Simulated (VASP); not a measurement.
Here is a VASP 6.6.1 calculation.

File INCAR:

```
SYSTEM = YN
PREC = Accurate
ENCUT = 600
EDIFF = 1E-6
ISMEAR = -1
SIGMA = 0.1
LREAL = .FALSE.
LASPH = .TRUE.
NELM = 120
ALGO = Normal
ISIF = 2
LWAVE = .FALSE.
LCHARG = .FALSE.
GGA = RE
NBANDS = 15
GGA_COMPAT = .FALSE.
```

KPOINTS

```
Automatic mesh
0
G
  6 6 6
  0 0 0
```

POSCAR

```
YN
1.0
    0.0000000000      2.6479930000      2.6479930000
    2.6479930000      0.0000000000      2.6479930000
    2.6479930000      2.6479930000      0.0000000000
Y N
1 1
Direct
    0.0000000000      0.0000000000      0.0000000000
    0.7500000000      0.7500000000      0.7500000000
```

Potentials or basis: VASP PAW PBE potentials, release 64 (Y_sv, N).

Command:

```bash
$ cat potpaw_PBE.64/Y_sv/POTCAR potpaw_PBE.64/N/POTCAR > POTCAR
$ mpirun -np 1 vasp_std > vasp.out
```

Q: Estimate the band gap on the k mesh.

A: 2.10 eV (least direct gap 2.30 eV).

Q: What does it give for the pressure?

A: 0.4 GPa.

Caveat: the PAW data sets were made with another functional, which shifts forces and pressure a little. A k mesh can miss the band edges.

The revPBE single point behind this (2 atoms in its input) took 20 s (wall time) on one MPI rank of AMD EPYC 7R43 (Zen 3). The host was shared, so the time is rough.
